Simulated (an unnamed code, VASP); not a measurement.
# One calculation of SrLiSbS3, two programs

INCAR

```
PREC = Accurate
ENCUT = 520
EDIFF = 1E-8
ISMEAR = -1
SIGMA = 0.02
LREAL = Auto
LASPH = True
NELM = 80
ALGO = Normal
ISIF = 2
LWAVE = False
LCHARG = False
GGA = PE
LEFG = True
NBANDS = 90
KPAR = 4
```

The input KPOINTS:

```
regular mesh
0
Gamma
  5 3 4
```

The input POSCAR:

```
SrLiSbS3
1.0
    5.9300000000      0.0000000000      0.0000000000
    0.0000000000     12.3260000000      0.0000000000
   -0.0431033297      0.0000000000      7.9408830178
Li Sr Sb S
4 4 4 12
Direct
    0.2535000000      0.7363000000      0.3642000000
    0.7465000000      0.2363000000      0.1358000000
    0.7465000000      0.2637000000      0.6358000000
    0.2535000000      0.7637000000      0.8642000000
    0.7547700000      0.5769100000      0.1530400000
    0.2452300000      0.0769100000      0.3469600000
    0.2452300000      0.4230900000      0.8469600000
    0.7547700000      0.9230900000      0.6530400000
    0.7347100000      0.9088600000      0.1508800000
    0.2652900000      0.4088600000      0.3491200000
    0.2652900000      0.0911400000      0.8491200000
    0.7347100000      0.5911400000      0.6508800000
    0.3310000000      0.8799200000      0.1361600000
    0.6690000000      0.3799200000      0.3638400000
    0.6690000000      0.1200800000      0.8638400000
    0.3310000000      0.6200800000      0.6361600000
    0.8126000000      0.7713200000      0.3669500000
    0.1874000000      0.2713200000      0.1330500000
    0.1874000000      0.2286800000      0.6330500000
    0.8126000000      0.7286800000      0.8669500000
    0.7418000000      0.0666200000      0.3455100000
    0.2582000000      0.5666200000      0.1544900000
    0.2582000000      0.9333800000      0.6544900000
    0.7418000000      0.4333800000      0.8455100000
```

Input for the unnamed code:

```yaml
crystal:
  lattice:
    - [5.93, 0.0, 0.0]
    - [0.0, 12.326, 0.0]
    - [-0.0431033297, 0.0, 7.9408830178]
  atoms:
    - { symbol: Li, position: [0.2535, 0.7363, 0.3642] }
    - { symbol: Li, position: [0.7465, 0.2363, 0.1358] }
    - { symbol: Li, position: [0.7465, 0.2637, 0.6358] }
    - { symbol: Li, position: [0.2535, 0.7637, 0.8642] }
    - { symbol: Sr, position: [0.75477, 0.57691, 0.15304] }
    - { symbol: Sr, position: [0.24523, 0.07691, 0.34696] }
    - { symbol: Sr, position: [0.24523, 0.42309, 0.84696] }
    - { symbol: Sr, position: [0.75477, 0.92309, 0.65304] }
    - { symbol: Sb, position: [0.73471, 0.90886, 0.15088] }
    - { symbol: Sb, position: [0.26529, 0.40886, 0.34912] }
    - { symbol: Sb, position: [0.26529, 0.09114, 0.84912] }
    - { symbol: Sb, position: [0.73471, 0.59114, 0.65088] }
    - { symbol: S, position: [0.331, 0.87992, 0.13616] }
    - { symbol: S, position: [0.669, 0.37992, 0.36384] }
    - { symbol: S, position: [0.669, 0.12008, 0.86384] }
    - { symbol: S, position: [0.331, 0.62008, 0.63616] }
    - { symbol: S, position: [0.8126, 0.77132, 0.36695] }
    - { symbol: S, position: [0.1874, 0.27132, 0.13305] }
    - { symbol: S, position: [0.1874, 0.22868, 0.63305] }
    - { symbol: S, position: [0.8126, 0.72868, 0.86695] }
    - { symbol: S, position: [0.7418, 0.06662, 0.34551] }
    - { symbol: S, position: [0.2582, 0.56662, 0.15449] }
    - { symbol: S, position: [0.2582, 0.93338, 0.65449] }
    - { symbol: S, position: [0.7418, 0.43338, 0.84551] }
kpoints:
  mp_grid: { grid: [5, 3, 4] }
scf:
  occupations: { method: fermi_dirac, width: 0.02 }
  lower_state_search: standard
hamiltonian:
  xc: pbe
  pseudopotentials: { kind: paw }
output:
  forces: true
  stress: true
  populations: true
  efg:
    quadrupole_moments_barn: { Li: -0.0401, Sr: 0.305, Sb: -0.543, S: -0.0694 }
    contact_densities: true
accuracy: medium
```

Alike in both runs: task electric field gradients; functional PBE; k mesh 5 × 3 × 4; occupations fermi-dirac, width 0.02 eV; no spin polarisation.

|  | VASP | unnamed code |
| --- | --- | --- |
| version | VASP 6.6.1 | unnamed code |
| potentials or method | VASP PAW PBE potentials, release 64 (Li_sv, Sr_sv, Sb, S) | plane-wave PAW, scalar-relativistic |
| plane-wave cutoff (eV) | 520 | 420 |
| valence electrons in the cell | 144 | 184 |

VASP gave:

```
gap on the k mesh at the Fermi level (eV)            : 1.91
rms of the force components (eV/Å)                   : 0.197
size of Vzz on the site where it differs most (V/Å²) : 204.9
```

Question: Estimate the unnamed code's values.

Answer: gap on the k mesh at the Fermi level (eV): 1.94; rms of the force components (eV/Å): 0.187; size of Vzz on the site where it differs most (V/Å²): 217.7.

Atom by atom the forces differ by 0.011 eV/Å (rms over components). VASP's potentials hold 144 valence electrons a cell and the unnamed code's 184, so a difference there can come from the potentials and not from the codes.

Neither program's run includes spin-orbit coupling. Noted on VASP's run: the cutoff is under 1.25 times that of the potentials, so the pressure is a little rough.

Cost of the runs:

|  | unnamed code | VASP |
| --- | --- | --- |
| wall time | 99 s | not given |
| run on | 2 threads | 4 cores (one MPI rank each) |
| processor | Arm Neoverse V1 | Intel Xeon Platinum 8488C (Sapphire Rapids) |
| launch command | `dft run input.yaml --threads 2 --pin off --max-ram 5120MiB --backend cpu --events-out ev --progress --plain --runs-dir out` | `mpirun -np 4 vasp_std > vasp.out` |

Each run was timed once on a host shared with other jobs, which can slow it. A run may also have computed things that aren't shown. The unnamed code was a development build.
